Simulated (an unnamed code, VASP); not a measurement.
## Two plane-wave programs on MgSnO2

```
CELL_PARAMETERS angstrom
3.96211 0.00000 0.00000
0.00000 3.96211 0.00000
0.00000 0.00000 9.21299
ATOMIC_POSITIONS crystal
Mg 0.00000 0.50000 0.48467
Mg 0.50000 0.00000 0.51533
Sn 0.00000 0.50000 0.12305
Sn 0.50000 0.00000 0.87695
O 0.50000 0.50000 0.50000
O 0.00000 0.00000 0.50000
O 0.50000 0.50000 0.00000
O 0.00000 0.00000 0.00000
```

Alike in both runs: functional PBE; k mesh 3 × 3 × 2; occupations gaussian, width 0.15 eV; no spin polarisation.

The unnamed code relaxed the structure, and its values are those at the end. VASP's run is a single point on that final structure, the one shown.

|  | VASP | unnamed code |
| --- | --- | --- |
| version | VASP 6.6.1 | unnamed code |
| potentials or method | VASP PAW PBE potentials, release 64 (Mg, Sn_d, O) | scalar-relativistic, plane waves, PAW |
| plane-wave cutoff (eV) | 520 | 420 |
| valence electrons in the cell | 56 | 72 |

```tsv
	VASP	unnamed code	unnamed code less VASP
gap on the k mesh at the Fermi level (eV)	1.83	1.86	+0.032
least direct gap on the mesh (eV)	1.83	1.86	+0.032
pressure (GPa)	0.0	0.1	+0.02
rms of the force components (eV/Å)	0.005	0.021	+0.0159
```

VASP's potentials hold 56 valence electrons a cell and the unnamed code's 72, so a difference there can come from the potentials and not from the codes.

The k mesh is coarse, so the values compare programs but aren't converged.

Run times:

- unnamed code: 52 s of wall time on 1 thread of an Intel Xeon at 2.7 GHz, started by `dft run input.yaml --threads 1 --pin off --max-ram 2560MiB --backend cpu --events-out ev --progress --plain --runs-dir out`.

Each time is that of a single run on a shared host, so it is rough. The unnamed code's time covers its whole relaxation, of 12 steps. The unnamed code was a development build. These times show the scale of the cost.
